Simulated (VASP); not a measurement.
Input of a VASP 6.6.1 run:

File INCAR:

```
PREC = Accurate
ENCUT = 520
EDIFF = 1E-6
ISMEAR = 0
SIGMA = 0.02
LREAL = False
LASPH = True
NELM = 120
ALGO = Normal
ISIF = 2
LWAVE = False
LCHARG = True
LDIPOL = True
IDIPOL = 3
DIPOL = 0.5 0.5 0.500
LELF = True
LVHAR = True
LVACPOTAV = True
NBANDS = 11
GGA_COMPAT = False
NELMDL = -8
```

The input KPOINTS:

```
regular mesh
0
Gamma
  12 12 1
```

File POSCAR:

```
BN
1.0
    2.3490000000      0.0000000000      0.0000000000
   -1.1745000000      2.0342936735      0.0000000000
    0.0000000000      0.0000000000     28.0000000000
B N
1 1
Direct
    0.3333333333      0.6666666667      0.5153035714
    0.6666666667      0.3333333333      0.4846964286
```

Potentials or basis: VASP PAW LDA potentials, release 64 (B, N).

Command:

```console
$ cat potpaw_LDA.64/B/POTCAR potpaw_LDA.64/N/POTCAR > POTCAR
$ mpirun -np 1 vasp_std > vasp.out
```

Estimate the largest force.

7.883 eV/Å.

Predict the band gap on the k mesh.

zero (band 4 reaches -3.36 eV, above the bottom of band 5 at -4.80 eV).

Forces in eV/Å, atoms in the order of the input:
```
B    0.000  0.000 -7.883
N    0.000  0.000  7.883
```

Cost: the LDA single point behind this (2 atoms in its input) needed 34 s (wall time) on one MPI rank of Intel Xeon Platinum 8375C (Ice Lake). The host was shared with other jobs.
